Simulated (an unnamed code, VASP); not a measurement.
Au: VASP beside the unnamed code

File INCAR:

```
PREC = Accurate
ENCUT = 520
EDIFF = 1E-7
ISMEAR = 0
SIGMA = 0.15
LREAL = False
LASPH = True
NELM = 80
ALGO = Fast
ISIF = 2
LWAVE = False
LCHARG = True
GGA = PS
LELF = True
LVHAR = True
NBANDS = 12
```

The input KPOINTS:

```
regular mesh
0
Gamma
  22 22 22
```

Contents of POSCAR:

```
Au
1.0
   -1.5595498385      1.5595498385      1.8714598063
    1.5595498385     -1.5595498385      1.8714598063
    1.5595498385      1.5595498385     -1.8714598063
Au
1
Direct
    0.0000000000      0.0000000000      0.0000000000
```

Input for the unnamed code:

```yaml
crystal:
  lattice:
    - [-1.5595498385, 1.5595498385, 1.8714598063]
    - [1.5595498385, -1.5595498385, 1.8714598063]
    - [1.5595498385, 1.5595498385, -1.8714598063]
  atoms:
    - { symbol: Au, position: [0.0, 0.0, 0.0] }
basis:
  ecutwfc: 420
kpoints:
  mp_grid: { grid: [22, 22, 22] }
hamiltonian:
  xc: pbesol
scf:
  occupations: { method: gaussian, width: 0.15 }
output:
  forces: true
  stress: true
  eigenvalues: true
```

Alike in both runs: task single point; functional PBEsol; k mesh 22 × 22 × 22; occupations gaussian, width 0.15 eV; no spin polarisation.

|  | VASP | unnamed code |
| --- | --- | --- |
| version | VASP 6.6.1 | unnamed code |
| potentials or method | VASP PAW PBE potentials, release 64 (Au) | scalar-relativistic, plane waves, PAW |
| plane-wave cutoff (eV) | 520 | 420 |
| valence electrons in the cell | 11 | 19 |

```csv
,VASP,unnamed code,unnamed code less VASP
gap on the k mesh at the Fermi level (eV),none,none,-
pressure (GPa),-9.6,-9.4,+0.20
"traceless stress, the component that is largest in VASP (GPa)",0.59,0.57,-0.019
```

VASP's potentials were made for PBE, not for PBEsol. A gap of «none» marks a metal or a gap that the smearing closes. With one functional, cell and mesh, what is left measures potentials, basis and numerics. VASP's potentials hold 11 valence electrons a cell and the unnamed code's 19, so a difference there can come from the potentials and not from the codes.

Spin-orbit coupling is off throughout.

Run times:

- unnamed code: 19 s of wall time on 1 thread of an Intel Xeon at 2.5 GHz (Skylake/Cascade Lake), started by `dft run input.yaml --threads 1 --pin off --max-ram 2560MiB --backend cpu --events-out ev --progress --plain --runs-dir out`.

Each run was timed once on a host shared with other jobs, which can slow it. A time includes anything else that the run computed. The unnamed code was a development build.
